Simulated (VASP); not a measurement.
P, 4 atoms in the cell. The cell holds a slab with vacuum, 4 atoms: a = 4.628 Å, b = 3.160 Å, c = 27.820 Å, α = 90.00°, β = 90.00°, γ = 90.00°.  This cell differs from its parent crystal: uniaxial y strain -4.0%.

| Property | Result |
| --- | --- |
| Program | VASP 6.6.1 |
| Task | single point |
| Functional | r2SCAN |
| Potentials or basis | VASP PAW PBE potentials, release 64 (P) |
| Cutoff | 520 eV |
| k mesh | 6 × 8 × 1 |
| Occupations | gaussian, width 0.01 eV |
| Spin | no spin polarisation |
| Dipole correction | yes |
| Further INCAR settings | ALGO = Normal; EDIFF = 1e-06; NBANDS = 18 |

Potentials or basis: VASP PAW PBE potentials, release 64 (P).

Launch:

```console
$ cat potpaw_PBE.64/P/POTCAR > POTCAR
$ cp INCAR.step1 INCAR
$ mpirun -np 1 vasp_std > vasp.out
$ cp INCAR.step2 INCAR
$ mpirun -np 1 vasp_std > vasp.out
```

Hardware: 1 thread of Intel(R) Xeon(R) Platinum 8259CL CPU @ 2.50GHz (Skylake/Cascade Lake), on a shared host.

Problem. Estimate the wall time of this run.

Solution. Run time: 18 min on 1 thread of Intel(R) Xeon(R) Platinum 8259CL CPU @ 2.50GHz (Skylake/Cascade Lake) (shared host), peak memory 0.5 GiB. Counts: k points 20.
